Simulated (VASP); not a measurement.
GaSb: single point with PBE

GaSb:

```
CELL_PARAMETERS angstrom
0.00000 3.10717 3.10717
3.10717 0.00000 3.10717
3.10717 3.10717 0.00000
ATOMIC_POSITIONS crystal
Ga 0.00000 0.00000 0.00000
Sb 0.25000 0.25000 0.25000
```

```yaml
Program: VASP 6.6.1
Task: single point
Functional: PBE
Potentials_or_basis: VASP PAW PBE potentials, release 64 (Ga_d, Sb)
Cutoff: 500 eV
k_mesh: 12 × 12 × 12
Occupations: gaussian, width 0.1 eV
Spin: no spin polarisation
```

The pressure is 0.1 GPa and the band gap on the k mesh is zero (filled and empty bands touch).

Levels at points of the mesh, in eV from the Fermi level:
```tsv
k point	band 7	band 8	band 9	band 10	band 11	band 12
(0.00, 0.00, 0.00)	-0.34	-0.05	-0.05	-0.05	2.74	2.74
(0.50, 0.00, 0.00)	-6.19	-1.13	-1.13	0.26	3.70	3.70
(0.50, 0.50, 0.00)	-6.65	-2.46	-2.46	0.90	1.29	8.33
```

Run time: 39 s on 1 thread of Intel(R) Xeon(R) Processor (Emerald Rapids), with other jobs on the host, peak memory 0.22 GiB.

Caveat: semilocal functionals underestimate gaps, and a narrow one can read as zero; spin-orbit coupling is left out, which moves the levels of the heavy elements.
